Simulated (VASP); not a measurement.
Here is a VASP 6.6.1 calculation.

Contents of INCAR:

```
SYSTEM = MoS2
PREC = Accurate
ENCUT = 500
EDIFF = 1E-6
ISMEAR = 0
SIGMA = 0.01
LREAL = .FALSE.
LASPH = .TRUE.
NELM = 120
ALGO = Normal
ISIF = 2
LWAVE = .FALSE.
LCHARG = .FALSE.
GGA = CA
NBANDS = 35
GGA_COMPAT = .FALSE.
```

KPOINTS

```
regular mesh
0
G
  12 12 3
  0 0 0
```

The input POSCAR:

```
MoS2
1.0
    3.1610000000      0.0000000000      0.0000000000
   -1.5805000000      2.7375063014      0.0000000000
    0.0000000000      0.0000000000     12.2950000000
Mo S
2 4
Direct
    0.3333333333      0.6666666667      0.2500000000
    0.6666666667      0.3333333333      0.7500000000
    0.3333333333      0.6666666667      0.6245607482
    0.6666666667      0.3333333333      0.1245607482
    0.3333333333      0.6666666667      0.8754392518
    0.6666666667      0.3333333333      0.3754392518
```

Potentials or basis: VASP PAW LDA potentials, release 64 (Mo_sv, S).

Command:

```console
$ cat potpaw_LDA.64/Mo_sv/POTCAR potpaw_LDA.64/S/POTCAR > POTCAR
$ mpirun -np 1 vasp_std > vasp.out
```

(1) What does it give for the largest force?

(2) What does it give for the band gap on the k mesh?

(3) Estimate the pressure.

Results:

(1) 0.018 eV/Å.

(2) 0.83 eV (least direct gap 1.64 eV).

(3) -2.6 GPa.

Time and hardware: the LDA single point behind this (6 atoms in its input) took 2.8 min on one MPI rank of Intel Xeon (Emerald Rapids). The host was shared, so the time is rough.
